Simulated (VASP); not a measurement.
# CsH (F-43m) in VASP: single point with PBE

Aim: the single point of CsH with PBE.

Program: VASP 6.6.1. These are calculated values, not measurements. Logs are shortened: lines on timing, memory, paths and dates and some standing lists are left out, and cuts for length are marked.

## (1) The cell of the first run

It takes space group F-43m (No. 216, cubic). Conventional cell: a = 6.990 Å, b = 6.990 Å, c = 6.990 Å, α = 90.00°, β = 90.00°, γ = 90.00°. Cs (site symmetry -43m) has 4 H at 3.03 Å within 4.0 Å. H (site symmetry -43m) has 4 Cs at 3.03 Å within 4.0 Å.

## (2) Single point, PBE, non-collinear spin, zero start, spin-orbit coupling

File INCAR:

```
  ALGO = Normal
  EDIFF = 1E-6
  ENCUT = 500
  GGA = PE
  GGA_COMPAT = F
  ISIF = 2
  ISMEAR = 0
  LASPH = T
  LCHARG = T
  LORBIT = 11
  LORBMOM = T
  LREAL = F
  LSORBIT = T
  LVHAR = T
  LWAVE = F
  MAGMOM = 0 0 0 0 0 0
  NBANDS = 22
  NELM = 200
  PREC = Accurate
  SIGMA = 0.01
```

File KPOINTS:

```
k-points
0
Gamma
  4 4 4
```

File POSCAR:

```
CsH
1.0
    0.0000000000      3.4951746506      3.4951746506
    3.4951746506      0.0000000000      3.4951746506
    3.4951746506      3.4951746506      0.0000000000
Cs H
1 1
Direct
    0.0000000000      0.0000000000      0.0000000000
    0.2500000000      0.2500000000      0.2500000000
```

Potentials or basis: VASP PAW PBE potentials, release 64 (Cs_sv, H).

The run is started by

```console
$ cat potpaw_PBE.64/Cs_sv/POTCAR potpaw_PBE.64/H/POTCAR > POTCAR
$ mpirun -np 1 vasp_ncl > vasp.out
```

OUTCAR:

```text
EDIFF = 1E-6
   ENCUT = 500
   GGA = PE
   ISIF = 2
   ISMEAR = 0
   LASPH = T
   LORBIT = 11
   LREAL = F
   LSORBIT = T
   NELM = 200
   PREC = Accurate

 ion  position               nearest neighbor table
   1  0.000  0.000  0.000-
   2  0.250  0.250  0.250-

  LATTYP: Found a face centered cubic cell.
 ALAT       =     6.9903493012

  Lattice vectors:

 A1 = (   0.0000000000,   3.4951746506,   3.4951746506)
 A2 = (   3.4951746506,   0.0000000000,   3.4951746506)
 A3 = (   3.4951746506,   3.4951746506,   0.0000000000)

Analysis of symmetry for initial positions (statically):
=====================================================================
 Subroutine PRICEL returns:
 Original cell was already a primitive cell.

 Routine SETGRP: Setting up the symmetry group for a
 face centered cubic supercell.

 Subroutine GETGRP returns: Found 24 space group operations
 (whereof 24 operations were pure point group operations)
 out of a pool of 48 trial point group operations.

The static configuration has the point symmetry T_d .

Analysis of symmetry for dynamics (positions and initial velocities):
=====================================================================
 Subroutine PRICEL returns:
 Original cell was already a primitive cell.

 Routine SETGRP: Setting up the symmetry group for a
 face centered cubic supercell.

 Subroutine GETGRP returns: Found 24 space group operations
 (whereof 24 operations were pure point group operations)
 out of a pool of 48 trial point group operations.

The dynamic configuration has the point symmetry T_d .

Analysis of structural, dynamic, and magnetic symmetry:
=====================================================================
 Subroutine PRICEL returns:
 Original cell was already a primitive cell.

 Routine SETGRP: Setting up the symmetry group for a
 face centered cubic supercell.

 Subroutine GETGRP returns: Found 24 space group operations
 (whereof 24 operations were pure point group operations)
 out of a pool of 48 trial point group operations.

The overall configuration has the point symmetry T_d .

 Subroutine INISYM returns: Found 24 space group operations
 (whereof 24 operations are pure point group operations),
 and found     1 'primitive' translations

----------------------------------------------------------------------------------------

                                     Primitive cell

  volume of cell :      85.3958

  direct lattice vectors                    reciprocal lattice vectors
     0.000000000  3.495174651  3.495174651    -0.143054368  0.143054368  0.143054368
     3.495174651  0.000000000  3.495174651     0.143054368 -0.143054368  0.143054368
     3.495174651  3.495174651  0.000000000     0.143054368  0.143054368 -0.143054368

  length of vectors
     4.942923394  4.942923394  4.942923394     0.247777433  0.247777433  0.247777433

  position of ions in fractional coordinates (direct lattice)
     0.000000000  0.000000000  0.000000000
     0.250000000  0.250000000  0.250000000

  ion indices of the primitive-cell ions
   primitive index   ion index
                 1           1
                 2           2

----------------------------------------------------------------------------------------

 KPOINTS: k-points

Automatic generation of k-mesh.
 Grid dimensions read from file:
 generate k-points for:    4    4    4

 Generating k-lattice:

  Cartesian coordinates                     Fractional coordinates (reciprocal lattice)
    -0.035763592  0.035763592  0.035763592     0.250000000  0.000000000  0.000000000
     0.035763592 -0.035763592  0.035763592     0.000000000  0.250000000  0.000000000
     0.035763592  0.035763592 -0.035763592     0.000000000  0.000000000  0.250000000

  Length of vectors
[... 81 lines left out ...]
 number of electron       9.9999998 magnetization       0.0000000      0.0000000      0.0000000

 number of electron       9.9999998 magnetization       0.0000000     -0.0000000     -0.0000000

 number of electron       9.9999998 magnetization       0.0000000     -0.0000000      0.0000000

 Free energy of the ion-electron system (eV)
  ---------------------------------------------------
  ext. energy  EPLUGINS =         0.00000000
  ---------------------------------------------------
  free energy    TOTEN  =        -4.60654654 eV

  energy without entropy =       -4.60654654  energy(sigma->0) =       -4.60654654

 E-fermi :  -0.8614     XC(G=0):  -6.0540

 val. band max:       -0.9479551162   @ k =  -0.2500   0.5000   0.2500
 cond. band min:       1.8692089895   @ k =   0.5000   0.5000   0.0000
 fundamental gap:      2.8171641058
 Fermi energy:        -0.8613924088

 k-point     1 :       0.0000    0.0000    0.0000
  band No.  band energies     occupation
      1     -22.1232      1.00000
      2     -22.1232      1.00000
      3      -9.8858      1.00000
      4      -9.8858      1.00000
      5      -8.2935      1.00000
      6      -8.2935      1.00000
[... 239 lines left out ...]
     21       7.0064      0.00000
     22       7.0070      0.00000

------------------------ aborting loop because EDIFF is reached ----------------------------------------

  FORCE on cell =-STRESS in cart. coord.  units (eV):
  Direction    XX          YY          ZZ          XY          YZ          ZX
  --------------------------------------------------------------------------------------
  -------------------------------------------------------------------------------------
  Total        0.0046588      0.0046588      0.0046588      0.0000000      0.0000000      0.0000000
  in kB        0.0874075      0.0874075      0.0874075      0.0000000      0.0000000      0.0000000
  external PRESSURE =       0.0874075 kB  Pullay stress =       0.0000000 kB

 VOLUME and BASIS-vectors are now :
 -----------------------------------------------------------------------------
  energy-cutoff  :      500.00
  volume of cell :       85.40
      direct lattice vectors                 reciprocal lattice vectors
     0.000000000  3.495174651  3.495174651    -0.143054368  0.143054368  0.143054368
     3.495174651  0.000000000  3.495174651     0.143054368 -0.143054368  0.143054368
     3.495174651  3.495174651  0.000000000     0.143054368  0.143054368 -0.143054368

 POSITION                                       TOTAL-FORCE (eV/Angst)
 -----------------------------------------------------------------------------------
      0.00000      0.00000      0.00000         0.000000      0.000000      0.000000
      1.74759      1.74759      1.74759        -0.000000     -0.000000     -0.000000
 -----------------------------------------------------------------------------------
    total drift:                                0.000000      0.000000      0.000000

  FREE ENERGIE OF THE ION-ELECTRON SYSTEM (eV)
  ---------------------------------------------------
  free  energy   TOTEN  =        -4.6065465389 eV

  energy  without entropy=       -4.6065465389  energy(sigma->0) =       -4.60654654

 orbital moment (x)

 # of ion     p       d       tot
 ----------------------------------------
  1        -0.000   0.000   0.000
  2         0.000   0.000   0.000
 ----------------------------------------
           -0.000   0.000   0.000

 orbital moment (y)

 # of ion     p       d       tot
 ----------------------------------------
  1        -0.000  -0.000  -0.000
  2         0.000   0.000   0.000
 ----------------------------------------
           -0.000  -0.000  -0.000

 orbital moment (z)

 # of ion     p       d       tot
 ----------------------------------------
  1         0.000  -0.000  -0.000
  2         0.000   0.000   0.000
 ----------------------------------------
            0.000  -0.000  -0.000

 Spin-Orbit-Coupling matrix elements

 Ion:    1  E_soc:     -0.3265976
 l=   1
     0.0000000    -0.0544083    -0.0544083
    -0.0544083     0.0000000    -0.0544083
    -0.0544083    -0.0544083     0.0000000
 l=   2
     0.0000000    -0.0000123     0.0000000    -0.0000123    -0.0000124
    -0.0000123     0.0000000    -0.0000093    -0.0000123    -0.0000031
     0.0000000    -0.0000093     0.0000000    -0.0000093     0.0000000
    -0.0000123    -0.0000123    -0.0000093     0.0000000    -0.0000031
    -0.0000124    -0.0000031     0.0000000    -0.0000031     0.0000000
 l=   3
     0.0000000     0.0000000     0.0000000     0.0000000     0.0000000     0.0000000     0.0000000
     0.0000000     0.0000000     0.0000000     0.0000000     0.0000000     0.0000000     0.0000000
     0.0000000     0.0000000     0.0000000     0.0000000     0.0000000     0.0000000     0.0000000
     0.0000000     0.0000000     0.0000000     0.0000000     0.0000000     0.0000000     0.0000000
     0.0000000     0.0000000     0.0000000     0.0000000     0.0000000     0.0000000     0.0000000
     0.0000000     0.0000000     0.0000000     0.0000000     0.0000000     0.0000000     0.0000000
     0.0000000     0.0000000     0.0000000     0.0000000     0.0000000     0.0000000     0.0000000

 Ion:    2  E_soc:     -0.0000000
 l=   1
     0.0000000    -0.0000000    -0.0000000
    -0.0000000     0.0000000    -0.0000000
    -0.0000000    -0.0000000     0.0000000
 l=   2
     0.0000000     0.0000000     0.0000000     0.0000000     0.0000000
     0.0000000     0.0000000     0.0000000     0.0000000     0.0000000
     0.0000000     0.0000000     0.0000000     0.0000000     0.0000000
     0.0000000     0.0000000     0.0000000     0.0000000     0.0000000
     0.0000000     0.0000000     0.0000000     0.0000000     0.0000000
 l=   3
     0.0000000     0.0000000     0.0000000     0.0000000     0.0000000     0.0000000     0.0000000
     0.0000000     0.0000000     0.0000000     0.0000000     0.0000000     0.0000000     0.0000000
     0.0000000     0.0000000     0.0000000     0.0000000     0.0000000     0.0000000     0.0000000
     0.0000000     0.0000000     0.0000000     0.0000000     0.0000000     0.0000000     0.0000000
     0.0000000     0.0000000     0.0000000     0.0000000     0.0000000     0.0000000     0.0000000
     0.0000000     0.0000000     0.0000000     0.0000000     0.0000000     0.0000000     0.0000000
     0.0000000     0.0000000     0.0000000     0.0000000     0.0000000     0.0000000     0.0000000

 total charge

# of ion       s       p       d       tot
------------------------------------------
    1        1.842   4.691   0.035   6.568
    2        0.490   0.000   0.000   0.490
--------------------------------------------------
tot          2.331   4.692   0.035   7.058

 magnetization (x)

# of ion       s       p       d       tot
------------------------------------------
    1        0.000   0.000   0.000   0.000
    2       -0.000   0.000   0.000  -0.000
--------------------------------------------------
tot         -0.000   0.000   0.000  -0.000

 magnetization (y)

# of ion       s       p       d       tot
------------------------------------------
    1       -0.000  -0.000   0.000  -0.000
    2        0.000   0.000   0.000   0.000
--------------------------------------------------
tot          0.000  -0.000   0.000  -0.000

 magnetization (z)

# of ion       s       p       d       tot
------------------------------------------
    1       -0.000  -0.000   0.000  -0.000
    2        0.000  -0.000   0.000   0.000
--------------------------------------------------
tot          0.000  -0.000   0.000  -0.000
```

It took 80 s on 1 thread of Intel Xeon 8481C, shared host; peak memory 0.38 GiB.

Results:

| Property | Result |
| --- | --- |
| Free energy | -4.6065 eV |
| Pressure | 0.0 GPa |
| Net moment | 0.00 μB per cell |
| Valence electrons inside the program's atomic spheres | Cs 6.57; H 0.49 |

Moments on the atoms (μB; x, y, z):
```
Cs  0.00 0.00 0.00
H   0.00 0.00 0.00
```

Caveat: the k points lie up to 0.39 Å⁻¹ apart; the structure was generated, so it needn't be the stable form of CsH.
